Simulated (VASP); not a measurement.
Input of a VASP 6.6.1 run:

POSCAR

```
RaS
1.0
    4.5208341743      0.0000000000      0.0000000000
   -2.2604170871      3.9151572413      0.0000000000
    0.0000000000      0.0000000000      4.1095774993
Ra S
1 1
Direct
    0.0000000000      0.0000000000      0.0000000000
    0.6666666667      0.3333333333      0.5000000000
```

Contents of INCAR.step1:

```
SYSTEM = RaS
PREC = Accurate ; ENCUT = 520
ISMEAR = 0 ; SIGMA = 0.05
LREAL = .FALSE. ; LASPH = .TRUE.
NELM = 100 ; NBANDS = 15
GGA = PE ; ALGO = Normal
EDIFF = 1E-4 ; LWAVE = .TRUE.
LCHARG = .FALSE.
```

INCAR.step2

```
SYSTEM = RaS
PREC = Accurate ; ENCUT = 520
EDIFF = 1E-7 ; ISMEAR = 0
SIGMA = 0.05 ; LREAL = .FALSE.
LASPH = .TRUE. ; NELM = 100
ALGO = Normal ; ISIF = 2
LWAVE = .FALSE. ; LCHARG = .FALSE.
METAGGA = R2SCAN ; LMIXTAU = .TRUE.
NBANDS = 15 ; ISTART = 1
```

Contents of KPOINTS:

```
Automatic mesh
0
G
  6 6 6
  0 0 0
```

Potentials or basis: VASP PAW PBE potentials, release 64 (Ra_sv, S).

Command:

```console
$ cat potpaw_PBE.64/Ra_sv/POTCAR potpaw_PBE.64/S/POTCAR > POTCAR
$ cp INCAR.step1 INCAR
$ mpirun -np 1 vasp_std > vasp.out
$ cp INCAR.step2 INCAR
$ mpirun -np 1 vasp_std > vasp.out
```

Task: Estimate the band gap on the k mesh.

Result: 2.43 eV.

Task: Estimate the pressure.

Result: -0.8 GPa.

Stress tensor (GPa, compression positive):
```
-0.79  0.00  0.00
 0.00 -0.79  0.00
 0.00  0.00 -0.71
```

Caveat: the PAW data sets were made with another functional, which shifts forces and pressure a little; spin-orbit coupling is left out, which moves the levels of the heavy elements. A k mesh can miss the band edges.

Time and hardware: the r2SCAN single point behind this (2 atoms in its input) needed 62 s on one MPI rank of Intel Xeon 6975P-C (Granite Rapids). The host was shared with other jobs, which can slow a run.
